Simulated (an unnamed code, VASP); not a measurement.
**SnPt3: VASP beside the unnamed code**

```xyz
4
Lattice="3.9600 0.0000 0.0000 0.0000 3.9600 0.0000 0.0000 0.0000 4.0000" Properties=species:S:1:pos:R:3 pbc="T T T"
Sn    0.0000    0.0000    0.0000
Pt    0.0000    1.9800    2.0000
Pt    1.9800    0.0000    2.0000
Pt    1.9800    1.9800    0.0000
```

Change from the starting cell: equal xx and yy strain of -1 %, crystal datasets.

Alike in both runs: task electric field gradients; functional LDA; k mesh 8 × 8 × 8; occupations fermi-dirac, width 0.05 eV; no spin polarisation.

|  | VASP | unnamed code |
| --- | --- | --- |
| version | VASP 6.6.1 | unnamed code |
| potentials or method | VASP PAW LDA potentials, release 64 (Sn_d, Pt), cutoff 400 eV | all-electron PAW with datasets made for the crystal, scalar-relativistic |

The unnamed code gave:

| Property | Result |
| --- | --- |
| pressure (GPa) | 1.2 |
| traceless stress, the component that is largest in VASP (GPa) | -0.88 |
| size of Vzz on the site where it differs most (V/Å²) | 163.0 |

Question: Which values does VASP return?

Answer: Pressure (GPa): 2.0; traceless stress, the component that is largest in VASP (GPa): -0.89; size of Vzz on the site where it differs most (V/Å²): 145.0.

LDA's correlation is that of Perdew and Zunger in VASP and of Perdew and Wang (1992) in the unnamed code. The unnamed code ran all-electron here, and VASP with PAW potentials.

Neither program's run includes spin-orbit coupling.

Run times:

|  | VASP | unnamed code |
| --- | --- | --- |
| wall time | not given | 27 s |
| run on | 1 core | 1 thread |
| processor | Intel Xeon 8259CL | Arm Neoverse V2 |
| launch command | `mpirun -np 1 vasp_std > vasp.out` | `dft run input.yaml --threads 1 --pin off --max-ram 4096MiB --backend cpu --events-out ev --progress --plain --runs-dir out` |

Each run was timed once on a host shared with other jobs, which can slow it. A time includes anything else that the run computed. The unnamed code was a development build.
